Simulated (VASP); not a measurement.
Here is a VASP 6.6.1 calculation.

File INCAR:

```
SYSTEM = TeRu
  ALGO = Normal
  EDIFF = 1E-6
  ENCUT = 520
  GGA = PS
  ISIF = 2
  ISMEAR = 0
  LASPH = .True.
  LCHARG = .False.
  LREAL = .False.
  LWAVE = .False.
  NBANDS = 17
  NELM = 80
  PREC = Accurate
  SIGMA = 0.05
```

The input KPOINTS:

```
k-points
0
Gamma
  8 8 8
  0 0 0
```

The input POSCAR:

```
TeRu
1.0
    0.0000000000      2.9070868265      2.9070868265
    2.9070868265      0.0000000000      2.9070868265
    2.9070868265      2.9070868265      0.0000000000
Ru Te
1 1
Direct
    0.0206392184      0.0206392184     -0.0206392184
    0.2500000000      0.2500000000      0.2500000000
```

Potentials or basis: VASP PAW PBE potentials, release 64 (Ru_pv, Te).

The run is started by

```bash
$ cat potpaw_PBE.64/Ru_pv/POTCAR potpaw_PBE.64/Te/POTCAR > POTCAR
$ mpirun -np 1 vasp_std > vasp.out
```

(1) Estimate the largest force.

(2) Estimate the pressure.

(3) Estimate the band gap on the k mesh.

Results:

(1) 1.567 eV/Å.

(2) 0.7 GPa.

(3) zero (bands 10 and 11 overlap by 3.40 eV).

Caveat: the cell differs from its parent crystal (atom 1 (Ru) moved 0.12 Å along z); the PAW data sets were made with another functional, which shifts forces and pressure a little; spin-orbit coupling is left out, which moves the levels of the heavy elements.

Time and hardware: the PBEsol single point behind this (2 atoms in its input) took 32 s of wall time on one MPI rank of AMD EPYC 9R45 (Zen 5). The host was shared, so the time is rough.
